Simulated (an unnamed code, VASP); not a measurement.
# One calculation of ZnS, two programs

```xyz
4
Lattice="3.6869 0.0000 0.0000 -1.8435 3.1930 0.0000 0.0000 0.0000 6.0535" Properties=species:S:1:pos:R:3 pbc="T T T"
Zn   -0.0428    2.1286    0.0329
Zn    1.8862    1.0643    3.0597
S    -0.1043    2.1286    2.2977
S     1.9478    1.0643    5.3244
```

Change from the starting cell: mode 10 frozen in at -0.107 Å, equal normal strain along x, y and z -0.0250.

Alike in both runs: task single point; functional PBEsol; k mesh 9 × 9 × 6; occupations gaussian, width 0.05 eV; no spin polarisation.

```csv
,VASP,unnamed code
version,VASP 6.6.1,unnamed code
potentials or method,"VASP PAW PBE potentials, release 64 (Zn, S)","scalar-relativistic, plane waves, PAW"
plane-wave cutoff (eV),520,520
valence electrons in the cell,36,36
```

```tsv
	VASP	unnamed code	unnamed code less VASP
gap on the k mesh at the Fermi level (eV)	2.50	2.49	-0.013
least direct gap on the mesh (eV)	2.50	2.49	-0.013
pressure (GPa)	8.5	8.2	-0.28
traceless stress, the component that is largest in VASP (GPa)	5.99	5.94	-0.041
rms of the force components (eV/Å)	0.770	0.767	-0.0030
```

VASP's potentials were made for PBE, not for PBEsol. Atom by atom the forces differ by 0.003 eV/Å (rms over components). The functional is the same, so the differences come from potentials, cutoffs and numerics.

Cost of the runs:

|  | VASP | unnamed code |
| --- | --- | --- |
| wall time | not given | 54 s |
| run on | 1 core | 1 thread |
| processor | Intel Xeon 6975P-C (Granite Rapids) | Arm Neoverse N1 |
| launch command | `mpirun -np 1 vasp_std > vasp.out` | `dft run input.yaml --threads 1 --pin off --max-ram 2048MiB --backend cpu --events-out ev --progress --plain --runs-dir out` |

Each time is that of a single run on a shared host, so it is rough. A run may also have computed things that aren't shown. The unnamed code was a development build. These times show the scale of the cost.
